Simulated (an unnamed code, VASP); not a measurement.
Two plane-wave programs on PbSe

The input INCAR:

```
  ALGO = Normal
  EDIFF = 1E-6
  ENCUT = 500
  GGA = PE
  GGA_COMPAT = False
  ISIF = 2
  ISMEAR = 0
  LASPH = True
  LCHARG = False
  LREAL = False
  LWAVE = False
  NBANDS = 17
  NELM = 120
  PREC = Accurate
  SIGMA = 0.01
```

The input KPOINTS:

```
k-points
0
Gamma
  6 6 6
```

File POSCAR:

```
PbSe
1.0
    0.0000000000      3.1080350456      3.1080350456
    3.1080350456      0.0000000000      3.1080350456
    3.1080350456      3.1080350456      0.0000000000
Pb Se
1 1
Direct
    0.0000000000      0.0000000000      0.0000000000
    0.5000000000      0.5000000000      0.5000000000
```

Input for the unnamed code:

```yaml
crystal:
  lattice:
    - [0.0, 3.1080350456, 3.1080350456]
    - [3.1080350456, 0.0, 3.1080350456]
    - [3.1080350456, 3.1080350456, 0.0]
  atoms:
    - { symbol: Pb, position: [0.0, 0.0, 0.0] }
    - { symbol: Se, position: [0.5, 0.5, 0.5] }
kpoints:
  mp_grid: { grid: [6, 6, 6] }
hamiltonian:
  xc: pbe
scf:
  occupations: { method: fixed }
  n_extra_bands: 4
output:
  forces: true
  stress: true
  eigenvalues: true
```

Alike in both runs: task single point; functional PBE; k mesh 6 × 6 × 6; no spin polarisation.

```csv
,VASP,unnamed code
version,VASP 6.6.1,unnamed code
potentials or method,"VASP PAW PBE potentials, release 64 (Pb_d, Se)","plane waves, PAW"
plane-wave cutoff (eV),500,420
occupations,"gaussian, width 0.01 eV",fixed
valence electrons in the cell,20,30
```

```csv
,VASP,unnamed code,unnamed code less VASP
gap on the k mesh at the Fermi level (eV),0.44,0.43,-0.005
pressure (GPa),0.0,0.0,+0.02
```

VASP's potentials hold 20 valence electrons a cell and the unnamed code's 30, so a difference there can come from the potentials and not from the codes.

Spin-orbit coupling is off throughout.

Time and hardware:

- unnamed code: 1.3 s of wall time on 2 threads of an Intel Xeon at 2.5 GHz (Skylake/Cascade Lake), started by `dft run input.yaml --threads 2 --pin off --max-ram 3686MiB --backend cpu --events-out ev --progress --plain --runs-dir out`.

Each time is that of a single run on a host shared with other jobs, which can slow it. A run may also have computed things that aren't shown. The unnamed code was a development build.
